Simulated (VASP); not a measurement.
# As3Se2 (R-3m) in VASP: single point with PBE

Aim: the single point of As3Se2 with PBE.

Program: VASP 6.6.1. These are calculated values, not measurements. Logs are shortened: lines on timing, memory, paths and dates and some standing lists are left out, and cuts for length are marked.

**1. The cell of the first run**

Symmetry: R-3m, No. 166, trigonal system. Conventional cell: a = 3.775 Å, b = 3.775 Å, c = 27.077 Å, α = 90.00°, β = 90.00°, γ = 120.00°. Within 3.4 Å of As (site symmetry 3m) lie 3 As at 2.56 Å and 3 Se at 3.13 Å. Within 3.6 Å of As (site symmetry -3m) lie 6 Se at 2.70 Å. Se (site symmetry 3m) has 6 As at 2.70 to 3.13 Å within 3.6 Å.

**2. Single point, PBE**

Contents of INCAR:

```
SYSTEM = As3Se2
ALGO = Normal
EDIFF = 1E-6
ENCUT = 500
GGA = PE
GGA_COMPAT = .False.
ISIF = 2
ISMEAR = 0
LASPH = .True.
LCHARG = .False.
LREAL = .False.
LWAVE = .False.
NBANDS = 22
NELM = 120
PREC = Accurate
SIGMA = 0.1
```

Contents of KPOINTS:

```
k-points
0
Gamma
  6 6 6
  0 0 0
```

Contents of POSCAR:

```
As3Se2
1.0
    1.8876611872      1.0898416946      9.0256033788
   -1.8876611872      1.0898416946      9.0256033788
    0.0000000000     -2.1796833892      9.0256033788
As Se
3 2
Direct
    0.1912893495      0.1912893495      0.1912893495
    0.8087106505      0.8087106505      0.8087106505
    0.0000000000      0.0000000000      0.0000000000
    0.6076807334      0.6076807334      0.6076807334
    0.3923192666      0.3923192666      0.3923192666
```

Potentials or basis: VASP PAW PBE potentials, release 64 (As, Se).

Started as:

```console
$ cat potpaw_PBE.64/As/POTCAR potpaw_PBE.64/Se/POTCAR > POTCAR
$ mpirun -np 1 vasp_std > vasp.out
```

OUTCAR:

```text
SYSTEM = As3Se2
   EDIFF = 1E-6
   ENCUT = 500
   GGA = PE
   ISIF = 2
   ISMEAR = 0
   LASPH = .True.
   LREAL = .False.
   NELM = 120
   PREC = Accurate

 ion  position               nearest neighbor table
   1  0.191  0.191  0.191-   2 2.56   2 2.56   2 2.56
   2  0.809  0.809  0.809-   1 2.56   1 2.56   1 2.56
   3  0.000  0.000  0.000-   4 2.70   4 2.70   5 2.70   5 2.70   4 2.70   5 2.70
   4  0.608  0.608  0.608-   3 2.70   3 2.70   3 2.70
   5  0.392  0.392  0.392-   3 2.70   3 2.70   3 2.70

  LATTYP: Found a trigonal (rhomboedric) cell.
 ALAT       =     9.2850705990
 COS(alpha) =     0.9173376652

  Lattice vectors:

 A1 = (   1.8876611872,   1.0898416946,   9.0256033788)
 A2 = (  -1.8876611872,   1.0898416946,   9.0256033788)
 A3 = (   0.0000000000,  -2.1796833892,   9.0256033788)

Analysis of symmetry for initial positions (statically):
=====================================================================
 Subroutine PRICEL returns:
 Original cell was already a primitive cell.

 Routine SETGRP: Setting up the symmetry group for a
 trigonal (rhombohedral) supercell.

 Subroutine GETGRP returns: Found 12 space group operations
 (whereof 12 operations were pure point group operations)
 out of a pool of 12 trial point group operations.

The static configuration has the point symmetry D_3d.

Analysis of symmetry for dynamics (positions and initial velocities):
=====================================================================
 Subroutine PRICEL returns:
 Original cell was already a primitive cell.

 Routine SETGRP: Setting up the symmetry group for a
 trigonal (rhombohedral) supercell.

 Subroutine GETGRP returns: Found 12 space group operations
 (whereof 12 operations were pure point group operations)
 out of a pool of 12 trial point group operations.

The dynamic configuration has the point symmetry D_3d.

 Subroutine INISYM returns: Found 12 space group operations
 (whereof 12 operations are pure point group operations),
 and found     1 'primitive' translations

----------------------------------------------------------------------------------------

                                     Primitive cell

  volume of cell :     111.4076
[... 92 lines left out ...]
   LASPH  =      T    aspherical Exc in radial PAW
   ENCUT  =  500.0 eV  36.75 Ry    6.06 a.u.  16.93 16.93 16.93*2*pi/ulx,y,z
   NELM   =    120;   NELMIN=  2; NELMDL= -5     # of ELM steps
   EDIFF  = 0.1E-05   stopping-criterion for ELM
   LREAL  =      F    real-space projection
   EDIFFG = 0.1E-04   stopping-criterion for IOM
   NSW    =      0    number of steps for IOM
   IBRION =     -1    ionic relax: 0-MD 1-quasi-New 2-CG
   NFREE  =      0    steps in history (QN), initial steepest desc. (CG)
   ISIF   =      2    stress and relaxation
   ISYM   =      2    0-nonsym 1-usesym 2-fastsym
   POTIM  = 0.5000    time-step for ionic-motion
   TEBEG  =    0.0;   TEEND  =   0.0 temperature during run
   PSTRESS=    0.0 pullay stress
   NELECT =      27.0000    total number of electrons
   NUPDOWN=      -1.0000    fix difference up-down
   EMIN   =  10.00;   EMAX   =-10.00  energy-range for DOS
   EFERMI =   0.00;   METHOD = LEGACY
   ISMEAR =     0;   SIGMA  =   0.10  broadening in eV -4-tet -1-fermi 0-gaus
   EFERMI_NEDOS =   21; number of points for ismear=-14 and -15
   IALGO  =     38    algorithm
   IMIX   =      4    mixing-type and parameters
     AMIX     =   0.40;   BMIX     =  1.00
     AMIX_MAG =   1.60;   BMIX_MAG =  1.00
  volume/ion in A,a.u.               =      22.28       150.36
  Fermi-wavevector in a.u.,A,eV,Ry     =   1.020684  1.928812 14.174479  1.041795
  Thomas-Fermi vector in A             =   2.154267
   LORBIT       =      0    0 simple, 1 ext, 2 COOP (PROOUT), +10 PAW based schemes
   GGA     = PE    functional components
   LHFCALC =     F    Hartree Fock is set to
   AEXX    =    0.0000 exact exchange contribution
   IVDW    =     0    specifies the selected vdW correction
   LEPSILON=     F    determine dielectric tensor
   LRPA    =     F    only Hartree local field effects (RPA)
 non-spin polarized calculation
 Gauss-broadening in eV      SIGMA  =   0.10
  energy-cutoff  :      500.00
  volume of cell :      111.41
 maximum number of plane-waves:      2854
 NGX is ok and might be reduce to    70

 number of electron      27.0000000 magnetization

 Free energy of the ion-electron system (eV)
  ---------------------------------------------------
  ext. energy  EPLUGINS =         0.00000000
  ---------------------------------------------------
  free energy    TOTEN  =       -21.08648910 eV

  energy without entropy =      -21.07354857  energy(sigma->0) =      -21.08001883

 E-fermi :   4.3517     XC(G=0):  -9.8871

 val. band max:        4.3392401895   @ k =  -0.1667   0.1667   0.0000
 cond. band min:       4.4801381757   @ k =   0.5000   0.3333  -0.0000
 fundamental gap:      0.1408979863
 Fermi energy:         4.3517499366

 k-point     1 :       0.0000    0.0000    0.0000
  band No.  band energies     occupation
      1     -10.4898      2.00000
      2      -9.0957      2.00000
      3      -8.7369      2.00000
      4      -4.2439      2.00000
      5      -3.2477      2.00000
      6       2.5829      2.00000
[... 589 lines left out ...]
     21      10.3195      0.00000
     22      11.2974      0.00000

 [... further k-points ...]

------------------------ aborting loop because EDIFF is reached ----------------------------------------

  FORCE on cell =-STRESS in cart. coord.  units (eV):
  Direction    XX          YY          ZZ          XY          YZ          ZX
  --------------------------------------------------------------------------------------
  -------------------------------------------------------------------------------------
  Total        0.1710403      0.1710403      0.1519454      0.0000000     -0.0000000      0.0000000
  in kB        2.4597677      2.4597677      2.1851601      0.0000000     -0.0000000      0.0000000
  external PRESSURE =       2.3682318 kB  Pullay stress =       0.0000000 kB

 VOLUME and BASIS-vectors are now :
 -----------------------------------------------------------------------------
  energy-cutoff  :      500.00
  volume of cell :      111.41
      direct lattice vectors                 reciprocal lattice vectors
     1.887661187  1.089841695  9.025603379     0.264878042  0.152927409  0.036931972
    -1.887661187  1.089841695  9.025603379    -0.264878042  0.152927409  0.036931972
     0.000000000 -2.179683389  9.025603379     0.000000000 -0.305854818  0.036931972

 POSITION                                       TOTAL-FORCE (eV/Angst)
 -----------------------------------------------------------------------------------
      0.00000      0.00000      5.17951         0.000000      0.000000      0.047077
      0.00000      0.00000     21.89730         0.000000     -0.000000     -0.047077
      0.00000      0.00000      0.00000         0.000000      0.000000      0.000000
      0.00000      0.00000     16.45406         0.000000      0.000000     -0.027210
      0.00000      0.00000     10.62275         0.000000     -0.000000      0.027210
 -----------------------------------------------------------------------------------
    total drift:                                0.000000      0.000000      0.000000

  FREE ENERGIE OF THE ION-ELECTRON SYSTEM (eV)
  ---------------------------------------------------
  free  energy   TOTEN  =       -21.0864891015 eV

  energy  without entropy=      -21.0735485663  energy(sigma->0) =      -21.08001883
```

OSZICAR:

```text
N       E                     dE             d eps       ncg     rms          rms(c)
DAV:   1     0.107610226496E+03    0.10761E+03   -0.10700E+04  1408   0.997E+02
DAV:   2    -0.130383372976E+02   -0.12065E+03   -0.11587E+03  1906   0.165E+02
DAV:   3    -0.211092490621E+02   -0.80709E+01   -0.79628E+01  1720   0.432E+01
DAV:   4    -0.211966413811E+02   -0.87392E-01   -0.87296E-01  1560   0.506E+00
DAV:   5    -0.211971873703E+02   -0.54599E-03   -0.54596E-03  1740   0.405E-01    0.569E+00
DAV:   6    -0.210789700022E+02    0.11822E+00   -0.30235E-01  1540   0.243E+00    0.350E+00
DAV:   7    -0.210853442702E+02   -0.63743E-02   -0.83081E-02  1642   0.135E+00    0.100E+00
DAV:   8    -0.210861845266E+02   -0.84026E-03   -0.42269E-03  1548   0.361E-01    0.137E-01
DAV:   9    -0.210864062811E+02   -0.22175E-03   -0.70975E-04  1612   0.155E-01    0.603E-02
DAV:  10    -0.210864704219E+02   -0.64141E-04   -0.10026E-04  1654   0.560E-02    0.218E-02
DAV:  11    -0.210864890086E+02   -0.18587E-04   -0.34621E-05  1510   0.328E-02    0.456E-03
DAV:  12    -0.210864891015E+02   -0.92890E-07   -0.20903E-06  1302   0.868E-03
   1 F= -.21086489E+02 E0= -.21080019E+02  d E =-.129405E-01
```

Run time: 5.3 min. Hardware: 1 thread of Intel Xeon 8481C, shared host; peak memory 0.66 GiB.

Results:

* Free energy: -21.0865 eV
* Pressure: 0.2 GPa
* Largest force: 0.047 eV/Å
* Band gap on the k mesh: zero (an odd number of electrons rules out a gap without spin polarisation)

Forces on the atoms (eV/Å):
```
As   0.000  0.000  0.047
As   0.000  0.000 -0.047
As   0.000  0.000  0.000
Se   0.000  0.000 -0.027
Se   0.000  0.000  0.027
```

Caveat: an odd number of electrons without spin polarisation forces a metal; a magnetic or distorted state may lie lower.

The gap in the log of VASP goes by the Fermi energy; the results here count the filled bands.